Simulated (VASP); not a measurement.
# Cr (I4/mmm) in VASP: notebook

Cr is run at these levels: PBE; tasks: relaxation of shape and atoms at fixed volume.

Everything below comes from runs of VASP 6.6.1. Logs are shortened: lines on timing, memory, paths and dates and some standing lists are left out, and cuts for length are marked.

## (1) The cell of the first run

The typed cell holds 2 atoms: a = 2.390 Å, b = 2.390 Å, c = 3.903 Å, α = 90.00°, β = 90.00°, γ = 109.44°.

## (2) Relaxation of shape and atoms at fixed volume, PBE (volume scaled by 0.91)

Contents of INCAR:

```
SYSTEM = Cr
  PREC = Accurate
  ENCUT = 500
  EDIFF = 1E-7
  ISMEAR = 0
  SIGMA = 0.1
  LREAL = .FALSE.
  LASPH = .TRUE.
  NELM = 120
  ALGO = Normal
  ISIF = 4
  LWAVE = .FALSE.
  LCHARG = .FALSE.
  GGA = PE
  IBRION = 2
  NSW = 50
  EDIFFG = -0.01
  GGA_COMPAT = .FALSE.
  NELMIN = 4
```

Contents of KPOINTS:

```
regular mesh
0
G
  18 18 10
  0 0 0
```

Contents of POSCAR:

```
Cr
1.0
    1.3797236891     -1.3797236891      1.3805946290
   -1.3797236891      1.3797236891      1.3805946290
   -2.7596683620     -2.7596683620      0.0000000000
Cr
2
Direct
    0.0000000000      0.0000000000      0.0000000000
    0.5000000000      0.5000000000      0.5000000000
```

Potentials or basis: VASP PAW PBE potentials, release 64 (Cr_pv).

The run is started by

```sh
cat potpaw_PBE.64/Cr_pv/POTCAR > POTCAR
mpirun -np 1 vasp_std > vasp.out
```

OUTCAR:

```text
SYSTEM = Cr
   PREC = Accurate
   ENCUT = 500
   EDIFF = 1E-7
   ISMEAR = 0
   LREAL = .FALSE.
   LASPH = .TRUE.
   NELM = 120
   ISIF = 4
   GGA = PE
   IBRION = 2
   NSW = 50
   EDIFFG = -0.01
   NELMIN = 4

 ion  position               nearest neighbor table
   1  0.000  0.000  0.000-   2 2.39   2 2.39   2 2.39   2 2.39   2 2.76   2 2.76   2 2.76   2 2.76

   2  0.500  0.500  0.500-   1 2.39   1 2.39   1 2.39   1 2.39   1 2.76   1 2.76   1 2.76   1 2.76

  LATTYP: Found a base centered orthorhombic cell.
 ALAT       =     2.7611892580
 B/A-ratio  =     1.4133214142
 C/A-ratio  =     1.4134345967

  Lattice vectors:

 A1 = (   1.3797236891,  -1.3797236891,   1.3805946290)
 A2 = (  -1.3797236891,   1.3797236891,   1.3805946290)
 A3 = (  -2.7596683620,  -2.7596683620,   0.0000000000)

Analysis of symmetry for initial positions (statically):
=====================================================================
 Subroutine PRICEL returns following result:

  LATTYP: Found a face centered orthorhombic cell.
 ALAT       =     2.7611892580
 B/A-ratio  =     1.4133214142
 C/A-ratio  =     1.4134345967

  Lattice vectors:

 A1 = (   2.7595578701,   0.0001104919,   0.0000000000)
 A2 = (   1.3798341810,   1.3798341810,   1.3805946290)
 A3 = (   1.3797236891,  -1.3797236891,   1.3805946290)

   2 primitive cells build up your supercell.

 Routine SETGRP: Setting up the symmetry group for a
 base centered orthorhombic supercell.

 Subroutine GETGRP returns: Found  8 space group operations
 (whereof  8 operations were pure point group operations)
 out of a pool of  8 trial point group operations.

The static configuration has the point symmetry D_2h.

Analysis of symmetry for dynamics (positions and initial velocities):
=====================================================================
 Subroutine PRICEL returns following result:

  LATTYP: Found a face centered orthorhombic cell.
 ALAT       =     2.7611892580
 B/A-ratio  =     1.4133214142
 C/A-ratio  =     1.4134345967

  Lattice vectors:

 A1 = (   2.7595578701,   0.0001104919,   0.0000000000)
 A2 = (   1.3798341810,   1.3798341810,   1.3805946290)
 A3 = (   1.3797236891,  -1.3797236891,   1.3805946290)

   2 primitive cells build up your supercell.

 Routine SETGRP: Setting up the symmetry group for a
 base centered orthorhombic supercell.

 Subroutine GETGRP returns: Found  8 space group operations
 (whereof  8 operations were pure point group operations)
 out of a pool of  8 trial point group operations.

The dynamic configuration has the point symmetry D_2h.

 Subroutine INISYM returns: Found  8 space group operations
 (whereof  8 operations are pure point group operations),
 and found     2 'primitive' translations

----------------------------------------------------------------------------------------

                                     Primitive cell

  volume of cell :      10.5134

  direct lattice vectors                    reciprocal lattice vectors
     2.759557870  0.000110492  0.000000000     0.362376891 -0.000014509 -0.362162788
     1.379834181  1.379834181  1.380594629    -0.000014509  0.362376891  0.362162788
     1.379723689 -1.379723689  1.380594629     0.000014509 -0.362376891  0.362162788

  length of vectors
     2.759557872  2.390382033  2.390254473     0.512326943  0.512326943  0.512326943

  position of ions in fractional coordinates (direct lattice)
     0.000000000  0.000000000  0.000000000

  ion indices of the primitive-cell ions
   primitive index   ion index
                 1           1

----------------------------------------------------------------------------------------

 KPOINTS: regular mesh

Automatic generation of k-mesh.
 Grid dimensions read from file:
 generate k-points for:   18   18   10

 Generating k-lattice:

  Cartesian coordinates                     Fractional coordinates (reciprocal lattice)
     0.010066428 -0.010066428  0.020120155     0.055555556  0.000000000  0.000000000
    -0.010066428  0.010066428  0.020120155     0.000000000  0.055555556  0.000000000
    -0.018118119 -0.018118119  0.000000000     0.000000000  0.000000000  0.100000000

  Length of vectors
     0.024647243  0.024647243  0.025622890

  Shift w.r.t. Gamma in fractional coordinates (k-lattice)
     0.000000000  0.000000000  0.000000000

 Subroutine IBZKPT returns following result:
 ===========================================

 Found    546 irreducible k-points:

 Following reciprocal coordinates:
            Coordinates               Weight
  0.000000  0.000000  0.000000      1.000000
  0.055556 -0.000000  0.000000      4.000000
  0.111111 -0.000000  0.000000      4.000000
  0.166667  0.000000  0.000000      4.000000
  0.222222 -0.000000  0.000000      4.000000
  0.277778  0.000000  0.000000      4.000000
[... 16 lines left out ...]
 -0.277778  0.055556  0.000000      4.000000
 -0.222222  0.055556  0.000000      4.000000
 [... further k-points ...]
   k-points           NKPTS =    546   k-points in BZ     NKDIM =    546   number of bands    NBANDS=     16
   number of dos      NEDOS =    301   number of ions     NIONS =      2
   total plane-waves  NPLWV =   9072
   dimension x,y,z NGX =    18 NGY =   18 NGZ =   28
   dimension x,y,z NGXF=    36 NGYF=   36 NGZF=   56
   ions per type =               2
   NGX,Y,Z   is equivalent  to a cutoff of  12.52, 12.52, 11.93 a.u.
   NGXF,Y,Z  is equivalent  to a cutoff of  25.04, 25.04, 23.85 a.u.
 SYSTEM =  Cr
   PREC   = accura    normal or accurate (medium, high low for compatibility)
   ISTART =      0    job   : 0-new  1-cont  2-samecut
   ICHARG =      2    charge: 1-file 2-atom 10-const
   ISPIN  =      1    spin polarized calculation?
   LNONCOLLINEAR =      F non collinear calculations
   LSORBIT =      F    spin-orbit coupling
   LASPH  =      T    aspherical Exc in radial PAW
   ENCUT  =  500.0 eV  36.75 Ry    6.06 a.u.   4.36  4.36  7.12*2*pi/ulx,y,z
   NELM   =    120;   NELMIN=  4; NELMDL= -5     # of ELM steps
   EDIFF  = 0.1E-06   stopping-criterion for ELM
   LREAL  =      F    real-space projection
   EDIFFG = -.1E-01   stopping-criterion for IOM
   NSW    =     50    number of steps for IOM
   IBRION =      2    ionic relax: 0-MD 1-quasi-New 2-CG
   NFREE  =      1    steps in history (QN), initial steepest desc. (CG)
   ISIF   =      4    stress and relaxation
   ISYM   =      2    0-nonsym 1-usesym 2-fastsym
   POTIM  = 0.5000    time-step for ionic-motion
   TEBEG  =    0.0;   TEEND  =   0.0 temperature during run
   PSTRESS=    0.0 pullay stress
   NELECT =      24.0000    total number of electrons
   NUPDOWN=      -1.0000    fix difference up-down
   EMIN   =  10.00;   EMAX   =-10.00  energy-range for DOS
   EFERMI =   0.00;   METHOD = LEGACY
   ISMEAR =     0;   SIGMA  =   0.10  broadening in eV -4-tet -1-fermi 0-gaus
   EFERMI_NEDOS =   21; number of points for ismear=-14 and -15
   IALGO  =     38    algorithm
   IMIX   =      4    mixing-type and parameters
     AMIX     =   0.40;   BMIX     =  1.00
     AMIX_MAG =   1.60;   BMIX_MAG =  1.00
  volume/ion in A,a.u.               =      10.51        70.95
  Fermi-wavevector in a.u.,A,eV,Ry     =   1.710882  3.233099 39.825871  2.927119
  Thomas-Fermi vector in A             =   2.789099
   LORBIT       =      0    0 simple, 1 ext, 2 COOP (PROOUT), +10 PAW based schemes
   GGA     = PE    functional components
   LHFCALC =     F    Hartree Fock is set to
   AEXX    =    0.0000 exact exchange contribution
   IVDW    =     0    specifies the selected vdW correction
   LEPSILON=     F    determine dielectric tensor
   LRPA    =     F    only Hartree local field effects (RPA)
 conjugate gradient relaxation of ions
 non-spin polarized calculation
 Gauss-broadening in eV      SIGMA  =   0.10
  energy-cutoff  :      500.00
  volume of cell :       21.03
 maximum number of plane-waves:       545
 NGX is ok and might be reduce to    18
   NGX =  9   NGY =  9   NGZ = 15

--------------------------------------- Ionic step        1  -------------------------------------------

 number of electron      24.0000011 magnetization

 Free energy of the ion-electron system (eV)
  ---------------------------------------------------
  ext. energy  EPLUGINS =         0.00000000
  ---------------------------------------------------
  free energy    TOTEN  =       -18.86132643 eV

  energy without entropy =      -18.85451092  energy(sigma->0) =      -18.85791867

------------------------ aborting loop because EDIFF is reached ----------------------------------------

  FORCE on cell =-STRESS in cart. coord.  units (eV):
  Direction    XX          YY          ZZ          XY          YZ          ZX
  --------------------------------------------------------------------------------------
  -------------------------------------------------------------------------------------
  Total        3.8152463      3.8152463      3.7788009      0.0060688      0.0000000      0.0000000
  in kB      290.7086630    290.7086630    287.9316532      0.4624219      0.0000000      0.0000000
  external PRESSURE =     289.7829931 kB  Pullay stress =       0.0000000 kB

 VOLUME and BASIS-vectors are now :
 -----------------------------------------------------------------------------
  energy-cutoff  :      500.00
  volume of cell :       21.03
      direct lattice vectors                 reciprocal lattice vectors
     1.379723689 -1.379723689  1.380594629     0.181195700 -0.181195700  0.362162788
    -1.379723689  1.379723689  1.380594629    -0.181195700  0.181195700  0.362162788
    -2.759668362 -2.759668362  0.000000000    -0.181181191 -0.181181191  0.000000000

 POSITION                                       TOTAL-FORCE (eV/Angst)
 -----------------------------------------------------------------------------------
      0.00000      0.00000      0.00000         0.000000      0.000000     -0.000000
     -1.37983     -1.37983      1.38059        -0.000000     -0.000000      0.000000
 -----------------------------------------------------------------------------------
    total drift:                                0.000000     -0.000000     -0.000000

  FREE ENERGIE OF THE ION-ELECTRON SYSTEM (eV)
  ---------------------------------------------------
  free  energy   TOTEN  =       -18.8613264252 eV

  energy  without entropy=      -18.8545109165  energy(sigma->0) =      -18.85791867

--------------------------------------- Ionic step        2  -------------------------------------------

 number of electron      24.0000012 magnetization

 Free energy of the ion-electron system (eV)
  ---------------------------------------------------
  ext. energy  EPLUGINS =         0.00000000
  ---------------------------------------------------
  free energy    TOTEN  =       -18.86133198 eV

  energy without entropy =      -18.85451574  energy(sigma->0) =      -18.85792386

 E-fermi :  12.4068     XC(G=0): -14.2294

 val. band max:       12.3981962113   @ k =   0.2778   0.1111   0.1000
 cond. band min:      12.4071241279   @ k =  -0.3889   0.3889   0.0000
 fundamental gap:      0.0089279166
 Fermi energy:        12.4067773540

 k-point     1 :       0.0000    0.0000    0.0000
  band No.  band energies     occupation
      1     -31.4393      2.00000
      2     -30.5916      2.00000
      3     -30.2245      2.00000
      4     -30.2131      2.00000
      5     -30.2129      2.00000
      6     -30.2112      2.00000
[... 8 lines left out ...]
     15      13.6730      0.00000
     16      13.7636      0.00000

 k-point     2 :       0.0556   -0.0000    0.0000
  band No.  band energies     occupation
      1     -31.4269      2.00000
      2     -30.6027      2.00000
      3     -30.2430      2.00000
      4     -30.2394      2.00000
      5     -30.2172      2.00000
      6     -30.2155      2.00000
[... 8 lines left out ...]
     15      13.6511      0.00000
     16      13.6527      0.00000
[... 387 lines left out ...]
      5     -30.3172      2.00000
      6     -30.2699      2.00000
[... 8 lines left out ...]
     15      13.6053      0.00000
     16      13.6726      0.00000

 k-point    24 :      -0.2222    0.0556    0.0000
  band No.  band energies     occupation
      1     -31.2904      2.00000
      2     -30.7983      2.00000
      3     -30.6048      2.00000
      4     -30.3523      2.00000
      5     -30.2702      2.00000
      6     -30.2522      2.00000
[... 8 lines left out ...]
     15      13.4344      0.00000
     16      13.5734      0.00000

 [... further k-points ...]
[... 5 lines left out ...]
  --------------------------------------------------------------------------------------
  -------------------------------------------------------------------------------------
  Total        3.7926868      3.7926868      3.8100886     -0.0006489      0.0000000     -0.0000000
  in kB      288.9897067    288.9897067    290.3156616     -0.0494429      0.0000000     -0.0000000
  external PRESSURE =     289.4316917 kB  Pullay stress =       0.0000000 kB

 VOLUME and BASIS-vectors are now :
 -----------------------------------------------------------------------------
  energy-cutoff  :      500.00
  volume of cell :       21.03
      direct lattice vectors                 reciprocal lattice vectors
     1.379926153 -1.379926153  1.379785628     0.181169115 -0.181169115  0.362375133
    -1.379926153  1.379926153  1.379785628    -0.181169115  0.181169115  0.362375133
    -2.760881284 -2.760881284 -0.000000000    -0.181101594 -0.181101594  0.000000000

 POSITION                                       TOTAL-FORCE (eV/Angst)
 -----------------------------------------------------------------------------------
     -4.14081     -1.38096      1.37979        -0.000000      0.000000     -0.000000
     -1.38044     -1.38044      1.37979         0.000000      0.000000      0.000000
 -----------------------------------------------------------------------------------
    total drift:                                0.000000     -0.000000     -0.000000

  FREE ENERGIE OF THE ION-ELECTRON SYSTEM (eV)
  ---------------------------------------------------
  free  energy   TOTEN  =       -18.8613319808 eV

  energy  without entropy=      -18.8545157392  energy(sigma->0) =      -18.85792386

 reached required accuracy - stopping structural energy minimisation
```

It took 6 min on 1 thread of Intel Xeon 8259CL, shared host; peak memory 0.25 GiB.

Results:

- Free energy: -18.8613 eV
- Energy gained by relaxing: 0.0 meV/atom
- Ionic steps: 2
- Pressure after relaxing: 28.9 GPa
- Band gap on the k mesh: zero (band 12 reaches 13.85 eV, above the bottom of band 13 at 11.68 eV)

Final structure:
```
CELL_PARAMETERS angstrom
1.37993 -1.37993 1.37979
-1.37993 1.37993 1.37979
-2.76088 -2.76088 0.00000
ATOMIC_POSITIONS crystal
Cr 0.00000 0.00000 0.00000
Cr 0.50000 0.50000 0.50000
```

Levels at points of the mesh, in eV from the Fermi level:
```csv
k point,band 10,band 11,band 12,band 13,band 14,band 15
"(0.00, 0.00, 0.00)",-1.08,-1.08,-1.07,1.24,1.25,1.27
"(0.50, 0.00, 0.00)",-2.73,-1.79,-1.79,1.01,1.01,1.82
"(0.50, 0.50, 0.00)",-2.83,1.27,1.36,1.65,2.75,2.76
"(0.00, 0.00, 0.50)",-2.02,-1.40,-1.40,0.82,0.82,0.87
"(0.50, 0.00, 0.50)",-2.84,1.27,1.27,1.36,1.36,1.65
"(0.50, 0.50, 0.50)",-3.18,-0.60,-0.60,0.40,0.40,2.98
```

Caveat: the run has no spin polarisation. Spin polarisation is off, so any magnetic state and its effect on volume and gap are missing.

## (3) Relaxation of shape and atoms at fixed volume, PBE (volume scaled by 0.94)

Contents of INCAR:

```
PREC = Accurate ; ENCUT = 500
EDIFF = 1E-7 ; ISMEAR = 0
SIGMA = 0.1 ; LREAL = False
LASPH = True ; NELM = 120
ALGO = Normal ; ISIF = 4
LWAVE = False ; LCHARG = False
GGA = PE ; IBRION = 2
NSW = 50 ; EDIFFG = -0.01
GGA_COMPAT = False ; NELMIN = 4
```

Contents of KPOINTS:

```
regular mesh
0
Gamma
  18 18 10
```

Contents of POSCAR:

```
Cr
1.0
    1.3947218607     -1.3947218607      1.3956022681
   -1.3947218607      1.3947218607      1.3956022681
   -2.7896671075     -2.7896671075      0.0000000000
Cr
2
Direct
    0.0000000000      0.0000000000      0.0000000000
    0.5000000000      0.5000000000      0.5000000000
```

Potentials or basis: VASP PAW PBE potentials, release 64 (Cr_pv).

The run is started by

```sh
cat potpaw_PBE.64/Cr_pv/POTCAR > POTCAR
mpirun -np 1 vasp_std > vasp.out
```

Run time: 4.4 min. Hardware: 1 thread of Intel Xeon 8259CL, shared host; peak memory 0.26 GiB.

It converged, with:

* Free energy: -18.9621 eV
* Pressure after relaxing: 17.5 GPa
* Band gap on the k mesh: zero (band 12 reaches 13.29 eV, above the bottom of band 13 at 11.22 eV)

Stress tensor (GPa, compression positive):
```
17.55  0.02  0.00
 0.02 17.55  0.00
 0.00  0.00 17.40
```

Final structure:
```
CELL_PARAMETERS angstrom
1.39472 -1.39472 1.39560
-1.39472 1.39472 1.39560
-2.78967 -2.78967 0.00000
ATOMIC_POSITIONS crystal
Cr 0.00000 0.00000 0.00000
Cr 0.50000 0.50000 0.50000
```

Levels at points of the mesh, in eV from the Fermi level:
```tsv
k point	band 8	band 9	band 10	band 11	band 12	band 13	band 14	band 15	band 16
(0.00, 0.00, 0.00)	-4.78	-2.71	-1.02	-1.02	-1.02	1.20	1.20	1.22	1.27
(0.50, 0.00, 0.00)	-3.55	-2.61	-2.61	-1.74	-1.74	0.98	0.98	1.74	1.74
(0.50, 0.50, 0.00)	-4.74	-4.74	-2.71	1.22	1.27	1.59	2.64	2.64	2.64
(0.00, 0.00, 0.50)	-5.71	-1.92	-1.92	-1.34	-1.34	0.79	0.79	0.85	0.85
(0.50, 0.00, 0.50)	-4.78	-2.71	-2.71	1.21	1.21	1.26	1.26	1.58	1.58
(0.50, 0.50, 0.50)	-3.84	-3.05	-3.05	-0.57	-0.57	0.39	0.39	2.85	2.85
```

Caveat: the relaxation stopped at its first step, so nothing moved; the run has no spin polarisation. Spin polarisation is off, so any magnetic state and its effect on volume and gap are missing.

[end of part 1 of 2]
